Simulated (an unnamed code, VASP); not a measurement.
## Ru in VASP and in the unnamed code

Contents of INCAR:

```
ALGO = Normal
EDIFF = 1E-6
ENCUT = 500
GGA = PE
GGA_COMPAT = F
ISIF = 2
ISMEAR = -1
LASPH = T
LCHARG = T
LELF = T
LREAL = F
LVHAR = T
LWAVE = F
NBANDS = 21
NELM = 120
PREC = Accurate
SIGMA = 0.1
```

File KPOINTS:

```
k-points
0
Gamma
  15 15 8
```

Contents of POSCAR:

```
Ru
1.0
    2.7058000000      0.0000000000      0.0000000000
   -1.3529000000      2.3432915400      0.0000000000
    0.0000000000      0.0000000000      4.2819000000
Ru
2
Direct
    0.3333333333      0.6666666667      0.2500000000
    0.6666666667      0.3333333333      0.7500000000
```

Input for the unnamed code:

```yaml
crystal:
  lattice:
    - [2.7058, 0.0, 0.0]
    - [-1.3529, 2.34329154, 0.0]
    - [0.0, 0.0, 4.2819]
  atoms:
    - { symbol: Ru, position: [0.3333333333333333, 0.6666666666666666, 0.25] }
    - { symbol: Ru, position: [0.6666666666666666, 0.3333333333333333, 0.75] }
basis:
  ecutwfc: 462.593566181796
kpoints:
  mp_grid:
    grid: [15, 15, 8]
hamiltonian:
  xc: pbe
  pseudopotentials:
    kind: paw
scf:
  occupations:
    method: fermi_dirac
    width: 0.1
output:
  stress: true
```

Alike in both runs: task single point; functional PBE; k mesh 15 × 15 × 8; occupations fermi-dirac, width 0.1 eV; no spin polarisation.

```csv
,VASP,unnamed code
version,VASP 6.6.1,unnamed code
potentials or method,"VASP PAW PBE potentials, release 64 (Ru_pv), cutoff 500 eV","plane waves, PAW"
valence electrons in the cell,28,32
```

|  | VASP | unnamed code | unnamed code less VASP |
| --- | --- | --- | --- |
| pressure (GPa) | 4.6 | 4.6 | +0.04 |
| traceless stress, the component that is largest in VASP (GPa) | -0.57 | -0.59 | -0.020 |

VASP's potentials hold 28 valence electrons a cell and the unnamed code's 32, so a difference there can come from the potentials and not from the codes.

How long it took:

|  | VASP | unnamed code |
| --- | --- | --- |
| wall time | not given | 5 s |
| run on | 1 core | 1 thread |
| processor | virtual AMD Turin | Intel Xeon Platinum 8259CL (Skylake/Cascade Lake) |
| launch command | `mpirun -np 1 vasp_std > vasp.out` | not recorded |

Each time is that of a single run on a shared host, so it is rough. A time includes anything else that the run computed. The unnamed code was a development build. These times show the scale of the cost.
